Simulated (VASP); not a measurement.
# CoSi2 (Fm-3m) in VASP: a series of runs, part 2 of 2

VASP 6.6.1. Earlier steps stand in the parts before.

## (3) Single point, r2SCAN

This run uses another cell than the first one, of 12.51 Å³/atom.

The input, POSCAR:

```
CoSi2
1.0
    0.0000000000      2.6573711548      2.6573711548
    2.6573711548      0.0000000000      2.6573711548
    2.6573711548      2.6573711548      0.0000000000
Co Si
1 2
Direct
    0.0000000000      0.0000000000      0.0000000000
    0.2500000000      0.2500000000      0.2500000000
    0.7500000000      0.7500000000      0.7500000000
```

The input, INCAR.step1:

```
SYSTEM = CoSi2
PREC = Accurate ; ENCUT = 520
ISMEAR = 0 ; SIGMA = 0.05
LREAL = .FALSE. ; LASPH = .TRUE.
NELM = 60 ; NBANDS = 16
GGA = PE ; ALGO = Normal
EDIFF = 1E-4 ; LWAVE = .TRUE.
LCHARG = .FALSE.
```

The input, INCAR.step2:

```
SYSTEM = CoSi2
PREC = Accurate ; ENCUT = 520
EDIFF = 1E-6 ; ISMEAR = 0
SIGMA = 0.05 ; LREAL = .FALSE.
LASPH = .TRUE. ; NELM = 60
ALGO = Normal ; ISIF = 2
LWAVE = .FALSE. ; LCHARG = .FALSE.
METAGGA = R2SCAN ; LMIXTAU = .TRUE.
NBANDS = 16 ; ISTART = 1
```

The input, KPOINTS:

```
Automatic mesh
0
G
  14 14 14
  0 0 0
```

Potentials or basis: VASP PAW PBE potentials, release 64 (Co, Si).

The run is started by

```
> cat potpaw_PBE.64/Co/POTCAR potpaw_PBE.64/Si/POTCAR > POTCAR
> cp INCAR.step1 INCAR
> mpirun -np 1 vasp_std > vasp.out
> cp INCAR.step2 INCAR
> mpirun -np 1 vasp_std > vasp.out
```

OUTCAR:

```text
SYSTEM = CoSi2
   PREC = Accurate
   ENCUT = 520
   EDIFF = 1E-6
   ISMEAR = 0
   LREAL = .FALSE.
   LASPH = .TRUE.
   NELM = 60
   ISIF = 2
   METAGGA = R2SCAN
   ISTART = 1

 ion  position               nearest neighbor table
   1  0.000  0.000  0.000-   3 2.30   3 2.30   3 2.30   2 2.30   3 2.30   2 2.30   2 2.30   2 2.30

   2  0.250  0.250  0.250-   1 2.30   1 2.30   1 2.30   1 2.30   3 2.66   3 2.66   3 2.66   3 2.66
                             3 2.66   3 2.66
   3  0.750  0.750  0.750-   1 2.30   1 2.30   1 2.30   1 2.30   2 2.66   2 2.66   2 2.66   2 2.66
                             2 2.66   2 2.66
[... 654 lines left out ...]
  Direction    XX          YY          ZZ          XY          YZ          ZX
  --------------------------------------------------------------------------------------
  -------------------------------------------------------------------------------------
  Total       -0.0143444     -0.0143444     -0.0143444      0.0000000      0.0000000     -0.0000000
  in kB       -0.6123614     -0.6123614     -0.6123614      0.0000000      0.0000000     -0.0000000
  external PRESSURE =      -0.6123614 kB  Pullay stress =       0.0000000 kB

 VOLUME and BASIS-vectors are now :
 -----------------------------------------------------------------------------
  energy-cutoff  :      520.00
  volume of cell :       37.53
      direct lattice vectors                 reciprocal lattice vectors
     0.000000000  2.657371155  2.657371155    -0.188155877  0.188155877  0.188155877
     2.657371155  0.000000000  2.657371155     0.188155877 -0.188155877  0.188155877
     2.657371155  2.657371155  0.000000000     0.188155877  0.188155877 -0.188155877

 POSITION                                       TOTAL-FORCE (eV/Angst)
 -----------------------------------------------------------------------------------
      0.00000      0.00000      0.00000         0.000000      0.000000      0.000000
      1.32869      1.32869      1.32869         0.000000      0.000000      0.000000
      3.98606      3.98606      3.98606        -0.000000     -0.000000     -0.000000
 -----------------------------------------------------------------------------------
    total drift:                               -0.000000     -0.000000      0.000000

  FREE ENERGIE OF THE ION-ELECTRON SYSTEM (eV)
  ---------------------------------------------------
  free  energy   TOTEN  =       -32.0093784365 eV

  energy  without entropy=      -32.0077446954  energy(sigma->0) =      -32.00856157
```

OSZICAR.step1:

```text
N       E                     dE             d eps       ncg     rms          rms(c)
DAV:   1     0.597590933552E+02    0.59759E+02   -0.68741E+03  3352   0.103E+03
DAV:   2    -0.176216528393E+02   -0.77381E+02   -0.69044E+02  3784   0.202E+02
DAV:   3    -0.206419149900E+02   -0.30203E+01   -0.29723E+01  4312   0.439E+01
DAV:   4    -0.206927068370E+02   -0.50792E-01   -0.50759E-01  4064   0.552E+00
DAV:   5    -0.206943324885E+02   -0.16257E-02   -0.16256E-02  4336   0.101E+00    0.146E+01
DAV:   6    -0.241094324860E+02   -0.34151E+01   -0.23954E+01  3592   0.102E+02    0.172E+01
DAV:   7    -0.193154267302E+02    0.47940E+01   -0.10780E+01  4208   0.800E+01    0.336E+00
DAV:   8    -0.193131386719E+02    0.22881E-02   -0.69674E-01  3952   0.528E+00    0.187E+00
DAV:   9    -0.192819536465E+02    0.31185E-01   -0.80342E-02  3968   0.540E+00    0.481E-01
DAV:  10    -0.192822178530E+02   -0.26421E-03   -0.65324E-03  4744   0.124E+00    0.138E-01
DAV:  11    -0.192820063513E+02    0.21150E-03   -0.80545E-04  4224   0.534E-01    0.297E-02
DAV:  12    -0.192820321117E+02   -0.25760E-04   -0.66186E-05  2640   0.606E-02
   1 F= -.19282032E+02 E0= -.19281170E+02  d E =-.172387E-02
```

Run time: 2.4 min. Hardware: 1 thread of AMD EPYC 9R45 (Zen 5), shared host; peak memory 0.17 GiB.

Results:

```
Free energy            : -32.0094 eV
Pressure               : -0.1 GPa
Band gap on the k mesh : zero (an odd number of electrons rules out a gap without spin polarisation)
```

Levels at points of the mesh, in eV from the Fermi level:
```csv
k point,band 7,band 8,band 9,band 10,band 11,band 12
"(0.00, 0.00, 0.00)",1.49,3.59,3.59,3.59,3.71,3.71
"(0.50, 0.00, 0.00)",-1.76,-0.57,-0.57,3.23,3.68,3.68
"(0.50, 0.50, 0.00)",-2.04,-2.04,-1.47,1.89,3.17,8.99
```

Caveat: the PAW data sets were made with another functional, which shifts forces and pressure a little; an odd number of electrons without spin polarisation forces a metal; a magnetic or distorted state may lie lower. Spin polarisation is off, so any magnetic state and its effect on volume and gap are missing.

## (4) Single point, r2SCAN

This run uses another cell than the first one, of 12.51 Å³/atom.

POSCAR is that of step 3.

The input, INCAR.step1:

```
PREC = Accurate
ENCUT = 520
ISMEAR = 0
SIGMA = 0.05
LREAL = False
LASPH = True
NELM = 80
NBANDS = 16
GGA = PE
ALGO = Normal
EDIFF = 1E-4
LWAVE = True
LCHARG = False
```

The input, INCAR.step2:

```
PREC = Accurate
ENCUT = 520
EDIFF = 1E-6
ISMEAR = 0
SIGMA = 0.05
LREAL = False
LASPH = True
NELM = 80
ALGO = Normal
ISIF = 2
LWAVE = False
LCHARG = False
METAGGA = R2SCAN
LMIXTAU = True
NBANDS = 16
ISTART = 1
```

The input, KPOINTS:

```
Automatic mesh
0
Gamma
  14 14 14
```

The run is started by

```
> cat potpaw_PBE.64/Co/POTCAR potpaw_PBE.64/Si/POTCAR > POTCAR
> cp INCAR.step1 INCAR
> mpirun -np 1 vasp_std > vasp.out
> cp INCAR.step2 INCAR
> mpirun -np 1 vasp_std > vasp.out
```

It took 2.3 min on 1 thread of AMD EPYC 9R45 (Zen 5), shared host; peak memory 0.17 GiB.

The run converged. Its results:

```
Free energy            : -32.0094 eV
Pressure               : -0.1 GPa
Band gap on the k mesh : zero (an odd number of electrons rules out a gap without spin polarisation)
```

Levels at points of the mesh, in eV from the Fermi level:
```tsv
k point	band 7	band 8	band 9	band 10	band 11	band 12
(0.00, 0.00, 0.00)	1.49	3.59	3.59	3.59	3.71	3.71
(0.50, 0.00, 0.00)	-1.76	-0.57	-0.57	3.23	3.68	3.68
(0.50, 0.50, 0.00)	-2.04	-2.04	-1.47	1.89	3.17	8.99
```

Caveat: the PAW data sets were made with another functional, which shifts forces and pressure a little; an odd number of electrons without spin polarisation forces a metal; a magnetic or distorted state may lie lower. Spin polarisation is off, so any magnetic state and its effect on volume and gap are missing.

## (5) Single point, r2SCAN (12.76 Å³/atom)

This run uses another cell than the first one, of 12.76 Å³/atom.

The input, POSCAR:

```
CoSi2
1.0
    0.0000000000      2.6749701522      2.6749701522
    2.6749701522      0.0000000000      2.6749701522
    2.6749701522      2.6749701522      0.0000000000
Co Si
1 2
Direct
    0.0000000000      0.0000000000      0.0000000000
    0.2500000000      0.2500000000      0.2500000000
    0.7500000000      0.7500000000      0.7500000000
```

The input, INCAR.step1:

```
PREC     = Accurate       # precision mode
ENCUT    = 520            # plane-wave cutoff, eV
ISMEAR   = 0              # smearing method
SIGMA    = 0.05           # smearing width, eV
LREAL    = False          # projectors in reciprocal space
LASPH    = True           # aspherical terms in the spheres
NELM     = 80             # most SCF steps
NBANDS   = 16             # bands
GGA      = PE             # functional
ALGO     = Normal         # electronic algorithm
EDIFF    = 1E-4           # SCF threshold, eV
LWAVE    = True           # write WAVECAR
LCHARG   = False          # write CHGCAR
```

The input, INCAR.step2:

```
PREC     = Accurate       # precision mode
ENCUT    = 520            # plane-wave cutoff, eV
EDIFF    = 1E-7           # SCF threshold, eV
ISMEAR   = 0              # smearing method
SIGMA    = 0.05           # smearing width, eV
LREAL    = False          # projectors in reciprocal space
LASPH    = True           # aspherical terms in the spheres
NELM     = 80             # most SCF steps
ALGO     = Normal         # electronic algorithm
ISIF     = 2              # what is computed and relaxed
LWAVE    = False          # write WAVECAR
LCHARG   = True           # write CHGCAR
METAGGA  = R2SCAN         # meta-GGA
LMIXTAU  = True         
LELF     = True           # ELF
LVHAR    = True         
NBANDS   = 16             # bands
ISTART   = 1
```

The input, KPOINTS:

```
regular mesh
0
Gamma
  14 14 14
```

The run is started by

```
> cat potpaw_PBE.64/Co/POTCAR potpaw_PBE.64/Si/POTCAR > POTCAR
> cp INCAR.step1 INCAR
> mpirun -np 1 vasp_std > vasp.out
> cp INCAR.step2 INCAR
> mpirun -np 1 vasp_std > vasp.out
```

Run time: 2.4 min. Hardware: 1 thread of AMD EPYC 9R45 (Zen 5), shared host; peak memory 0.18 GiB.

The run converged. Its results:

| Quantity | Value |
| --- | --- |
| Free energy | -32.0001 eV |
| Pressure | -3.8 GPa |
| Band gap on the k mesh | zero (an odd number of electrons rules out a gap without spin polarisation) |

Levels at points of the mesh, in eV from the Fermi level:
```tsv
k point	band 6	band 7	band 8	band 9	band 10	band 11	band 12	band 13
(0.00, 0.00, 0.00)	-2.04	1.27	3.58	3.58	3.58	3.63	3.63	3.63
(0.50, 0.00, 0.00)	-1.70	-1.70	-0.56	-0.56	3.16	3.61	3.61	4.80
(0.50, 0.50, 0.00)	-2.03	-1.98	-1.98	-1.43	1.80	3.16	8.97	10.32
```

Caveat: the cell stands under tension; the PAW data sets were made with another functional, which shifts forces and pressure a little; an odd number of electrons without spin polarisation forces a metal; a magnetic or distorted state may lie lower.

## (6) Summary

```tsv
cell	gap on the mesh (eV)	pressure (GPa)
a = 3.733 Å, angles 60.0°, 3 atoms	none	4.1
a = 3.758 Å, angles 60.0°, 3 atoms	none	-0.1
a = 3.783 Å, angles 60.0°, 3 atoms	none	-3.8
```

Alike in all rows: task single point; level r2SCAN; potentials or basis VASP PAW PBE potentials, release 64 (Co, Si); no spin polarisation; k mesh 14 × 14 × 14; cutoff (eV) 520; smearing gaussian 0.05 eV.

Caveats: the PAW data sets were made with another functional, which shifts forces and pressure a little; an odd number of electrons without spin polarisation forces a metal; a magnetic or distorted state may lie lower; the cell stands under pressure (at least some runs); the cell stands under tension (at least some runs).

Absolute energies hang on the potentials; compare differences alone.
